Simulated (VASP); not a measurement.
# Si16C15 (a cell with a defect) in VASP: notebook, part 2 of 2

VASP 6.6.1. Earlier steps stand in the parts before.

## (4) Single point, PBE

INCAR

```
SYSTEM = Si16C15
ALGO     = Normal         ! electronic algorithm
EDIFF    = 1E-6           ! SCF threshold, eV
ENCUT    = 520            ! plane-wave cutoff, eV
GGA      = PE             ! functional
GGA_COMPAT= .FALSE.      
ISIF     = 2              ! what is computed and relaxed
ISMEAR   = -1             ! smearing method
LASPH    = .TRUE.         ! aspherical terms in the spheres
LCHARG   = .FALSE.        ! write CHGCAR
LREAL    = Auto         
LWAVE    = .FALSE.        ! write WAVECAR
NBANDS   = 83             ! bands
NELM     = 120            ! most SCF steps
PREC     = Accurate       ! precision mode
SIGMA    = 0.01           ! smearing width, eV
```

KPOINTS

```
k-points
0
G
  1 1 1
  0 0 0
```

POSCAR

```
Si16C15
1.0
   -4.3797050000      4.3797050000     -4.3797050000
    4.3797050000      4.3797050000      4.3797050000
    4.3797050000     -4.3797050000     -4.3797050000
Si C
16 15
Direct
   -0.0001538867      0.0004374449      0.7441961671
   -0.0015453482      0.2437403124      0.4995009019
   -0.0015722042      0.4997205469      0.2434753756
   -0.0001346594      0.7444587458      0.0002060717
    0.2431549748     -0.0023429279      0.4966576481
    0.2393797006      0.2512547987      0.2510185963
    0.2431585037      0.4969144026     -0.0026038747
    0.2568433913      0.7549787669      0.7547384836
    0.4991343380     -0.0135839337      0.2457411998
    0.4991584369      0.2460117314     -0.0138156054
    0.4991382112      0.5000959613      0.7422105536
    0.4991544765      0.7424673352      0.4998596479
    0.7414478498     -0.0027091327     -0.0029643341
    0.7551292219      0.2536271665      0.7526502537
    0.7589460745      0.5110691213      0.5107965102
    0.7551324778      0.7528957746      0.2534012643
    0.0014318932     -0.0023192582     -0.0025583487
   -0.0008519084      0.2486728700      0.7484364779
   -0.0031463440      0.4953975851      0.4951453459
   -0.0008568359      0.7486613222      0.2484306644
    0.2493980272     -0.0019934036      0.7508456420
    0.2522576643      0.2496558471      0.4991190836
    0.2522741342      0.4993610191      0.2494166842
    0.2493824029      0.7510746814     -0.0022367217
    0.4991395473      0.0019964980      0.4993876150
    0.4991576419      0.4996646593      0.0017432506
    0.4991432487      0.7486852551      0.7484414575
    0.7489042992      0.0008479092      0.2475267406
    0.7489111979      0.2477586597      0.0005886835
    0.7460272680      0.4965383557      0.7459878814
    0.7460271836      0.7462545584      0.4963065537
```

On the command line:

```
$ cat potpaw_PBE.64/Si/POTCAR potpaw_PBE.64/C/POTCAR > POTCAR
$ mpirun -np 1 vasp_gam > vasp.out
```

Run time: 2.2 min. Hardware: 1 thread of Intel Xeon 8481C, shared host; peak memory 0.39 GiB.

It converged, with:

| Item | Value |
| --- | --- |
| Free energy | -225.7384 eV |
| Pressure | -0.3 GPa |
| Largest force | 0.015 eV/Å |

Forces on the atoms (eV/Å):
```
Si  -0.003  0.002 -0.001
Si  -0.002 -0.001  0.002
Si  -0.004  0.001  0.000
Si  -0.004 -0.001 -0.001
Si   0.003 -0.001 -0.001
Si   0.010  0.001 -0.001
Si   0.005 -0.001 -0.001
Si   0.004 -0.001  0.000
Si  -0.009 -0.002 -0.004
Si  -0.008  0.004  0.001
Si  -0.007  0.004  0.003
Si  -0.006 -0.004 -0.002
Si   0.004  0.000 -0.001
Si   0.004  0.001  0.000
Si   0.008 -0.003  0.001
Si   0.004  0.001  0.000
C    0.001 -0.010  0.009
C   -0.013 -0.002  0.007
C    0.000  0.010 -0.011
C   -0.012 -0.002  0.008
C   -0.002 -0.002  0.008
C    0.007 -0.009 -0.005
C    0.007  0.003  0.009
C   -0.001 -0.006  0.001
C    0.005 -0.008 -0.008
C    0.007  0.004  0.005
C   -0.012 -0.002  0.007
C   -0.001  0.004 -0.011
C    0.000  0.008 -0.003
C    0.009 -0.002 -0.012
C    0.006  0.013  0.000
```

Stress tensor (GPa, compression positive):
```
-1.34  0.00  0.00
 0.00  0.26 -0.01
 0.00 -0.01  0.27
```

Levels at points of the mesh, in eV from the Fermi level:
```tsv
k point	band 60	band 61	band 62	band 63	band 64	band 65
(0.00, 0.00, 0.00)	-1.83	-1.83	-0.15	0.15	0.32	1.00
```

Caveat: the k points lie up to 1.01 Å⁻¹ apart, too coarse for converged energies, forces and pressures.

## (5) Single point, PBE

INCAR

```
SYSTEM = Si16C15
PREC = Accurate ; ENCUT = 520
EDIFF = 1E-6 ; ISMEAR = -1
SIGMA = 0.01 ; LREAL = Auto
LASPH = .True. ; NELM = 120
ALGO = Normal ; ISIF = 2
LWAVE = .False. ; LCHARG = .False.
GGA = PE ; NELECT = 122.0
NBANDS = 83 ; GGA_COMPAT = .False.
```

KPOINTS

```
Automatic mesh
0
Gamma
  1 1 1
  0 0 0
```

POSCAR

```
Si16C15
1.0
   -4.3797050000      4.3797050000     -4.3797050000
    4.3797050000      4.3797050000      4.3797050000
    4.3797050000     -4.3797050000     -4.3797050000
Si C
16 15
Direct
    0.0010674737      0.0006043692      0.7322880162
    0.0010792663      0.2512569464      0.4995623201
    0.0010833592      0.4993265250      0.2515105246
    0.0010707254      0.7320747330      0.0008617162
    0.2517021627      0.0006242301      0.4995533322
    0.2696699398      0.2692320820      0.2694783191
    0.2516972849      0.4993092017      0.0008695730
    0.2491355733      0.7500021212      0.7502491836
    0.4997480525      0.0006332156      0.2515053697
    0.4997423439      0.2512646491      0.0008706870
    0.5024019875      0.5019592655      0.7528267968
    0.5024026573      0.7525843407      0.5021952889
    0.7324787046      0.0006581131      0.0008900166
    0.7504465267      0.2486848571      0.7502468410
    0.7530236922      0.5019422066      0.5021895375
    0.7504446292      0.7500054189      0.2489195534
    0.4998581366      0.2486775640      0.2489211980
    0.0010718475      0.2513600705      0.7528380307
    0.0010904442      0.5006355719      0.5008837482
    0.0010737613      0.7525954125      0.2516146614
    0.2518229455      0.0006180719      0.7528246034
    0.2491230509      0.2486768106      0.4996705617
    0.2491154663      0.4994205911      0.2489157732
    0.2518227710      0.7525844631      0.0008719685
    0.5010787388      0.0006316723      0.5008789763
    0.5010716010      0.5006382389      0.0008735776
    0.5023092357      0.7499009941      0.7501407242
    0.7530255991      0.0006409588      0.2516238460
    0.7530332838      0.2513985670      0.0008812577
    0.7503231627      0.5018325930      0.7501146028
    0.7503249794      0.7498627706      0.5020651050
```

On the command line:

```
$ cat potpaw_PBE.64/Si/POTCAR potpaw_PBE.64/C/POTCAR > POTCAR
$ mpirun -np 1 vasp_gam > vasp.out
```

It took 74 s on 1 thread of Intel Xeon 8481C, shared host; peak memory 0.39 GiB.

Results (log left out):

| Property | Result |
| --- | --- |
| Free energy | -244.2057 eV |
| Largest force | 0.028 eV/Å |

Forces in eV/Å, atoms in the order of the input:
```
Si  -0.004  0.005  0.001
Si  -0.005 -0.003 -0.001
Si  -0.006  0.002  0.005
Si  -0.004 -0.002 -0.005
Si   0.003 -0.003  0.006
Si   0.004  0.004 -0.003
Si   0.003 -0.006  0.004
Si   0.008  0.001 -0.002
Si  -0.003  0.002  0.005
Si  -0.002 -0.005 -0.002
Si  -0.004  0.006  0.005
Si  -0.004 -0.004 -0.006
Si   0.003 -0.002  0.000
Si   0.002  0.002 -0.007
Si   0.007 -0.004  0.005
Si   0.002  0.007 -0.002
C   -0.027  0.005 -0.006
C    0.006  0.006  0.009
C    0.004  0.006 -0.008
C    0.008 -0.006 -0.007
C   -0.005  0.007 -0.005
C    0.001 -0.023 -0.007
C    0.002  0.004  0.018
C   -0.006  0.007 -0.007
C    0.004  0.006 -0.008
C    0.003  0.006 -0.009
C   -0.007 -0.006  0.007
C    0.008 -0.009 -0.005
C    0.007  0.004  0.010
C    0.002  0.002  0.013
C   -0.002 -0.011  0.002
```

Levels at points of the mesh, in eV from the Fermi level:
```tsv
k point	band 59	band 60	band 61	band 62	band 63	band 64
(0.00, 0.00, 0.00)	-0.31	-0.31	-0.31	1.69	1.69	1.76
```

Caveat: the k points lie up to 1.01 Å⁻¹ apart, too coarse for converged energies, forces and pressures; the cell carries a net charge on a neutralising background, which shifts energy and pressure; the cell is charged against a uniform background, so pressure and absolute levels hang on convention.
